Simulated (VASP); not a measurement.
Input of a VASP 6.6.1 run:

The input POSCAR:

```
H
1.0
    8.0000000000      0.0000000000      0.0000000000
    0.0000000000      8.0000000000      0.0000000000
    0.0000000000      0.0000000000      8.0000000000
H
2
Direct
    0.5000000000      0.5000000000      0.4250000000
    0.5000000000      0.5000000000      0.5750000000
```

Contents of INCAR.step1:

```
SYSTEM = H
  PREC = Accurate
  ENCUT = 440
  ISMEAR = 0
  SIGMA = 0.01
  LREAL = .False.
  LASPH = .True.
  NELM = 120
  NBANDS = 8
  GGA = PE
  ALGO = Normal
  EDIFF = 1E-5
  LWAVE = .True.
  LCHARG = .False.
  GGA_COMPAT = .False.
  NELMDL = -8
```

The input INCAR.step2:

```
SYSTEM = H
  PREC = Accurate
  ENCUT = 440
  EDIFF = 1E-6
  ISMEAR = 0
  SIGMA = 0.01
  LREAL = .False.
  LASPH = .True.
  NELM = 120
  ALGO = Normal
  ISIF = 2
  LWAVE = .False.
  LCHARG = .False.
  METAGGA = R2SCAN
  LMIXTAU = .True.
  NBANDS = 8
  ISTART = 1
  GGA_COMPAT = .False.
```

Contents of KPOINTS:

```
regular mesh
0
Gamma
  1 1 1
  0 0 0
```

Potentials or basis: VASP PAW PBE potentials, release 64 (H).

Launch:

```bash
$ cat potpaw_PBE.64/H/POTCAR > POTCAR
$ cp INCAR.step1 INCAR
$ mpirun -np 1 vasp_gam > vasp.out
$ cp INCAR.step2 INCAR
$ mpirun -np 1 vasp_gam > vasp.out
```

(1) What does it give for the gap between the frontier levels?

(2) Estimate the largest force.

Results:

(1) 7.55 eV.

(2) 4.919 eV/Å.

Caveat: the PAW data sets were made with another functional, which shifts forces and pressure a little.

The r2SCAN single point behind this (2 atoms in its input) needed 2.4 min on one MPI rank of AMD EPYC 7R43 (Zen 3). The host was shared with other jobs.
